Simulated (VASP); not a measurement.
A run of VASP 6.6.1:

The input INCAR:

```
SYSTEM = MoS2
PREC = Accurate ; ENCUT = 400
EDIFF = 1E-6 ; ISMEAR = -1
SIGMA = 0.02 ; LREAL = .False.
LASPH = .True. ; NELM = 200
ALGO = Normal ; ISIF = 2
LWAVE = .False. ; LCHARG = .True.
ISPIN = 2 ; MAGMOM = 0 0 0
LORBIT = 11 ; LMAXMIX = 4
LDIPOL = .True. ; IDIPOL = 3
DIPOL = 0.5 0.5 0.299 ; GGA = PE
LELF = .True. ; LVHAR = .True.
LVACPOTAV = .True. ; NBANDS = 24
GGA_COMPAT = .False. ; NELMDL = -8
```

Contents of KPOINTS:

```
regular mesh
0
Gamma
  6 6 1
  0 0 0
```

File POSCAR:

```
MoS2
1.0
    3.2137650104      0.0000000000      0.0000000000
   -1.6068825052      2.7832021408      0.0000000000
    0.0000000000      0.0000000000     30.1028110312
Mo S
1 2
Direct
    0.0000000000      0.0000000000      0.2989754010
    0.3333333333      0.6666666667      0.3506585513
    0.6666666667      0.3333333333      0.2472922507
```

Potentials or basis: VASP PAW PBE potentials, release 64 (Mo_sv, S).

Command:

```console
$ cat potpaw_PBE.64/Mo_sv/POTCAR potpaw_PBE.64/S/POTCAR > POTCAR
$ mpirun -np 1 vasp_std > vasp.out
```

Hardware: 1 thread of Intel Xeon 8259CL (shared host).

Q: Estimate the wall time of this run.

A: Wall time 4.8 min on 1 thread of Intel Xeon 8259CL (shared host), peak memory 0.36 GiB. Counts: scf iterations 28, k points 7.
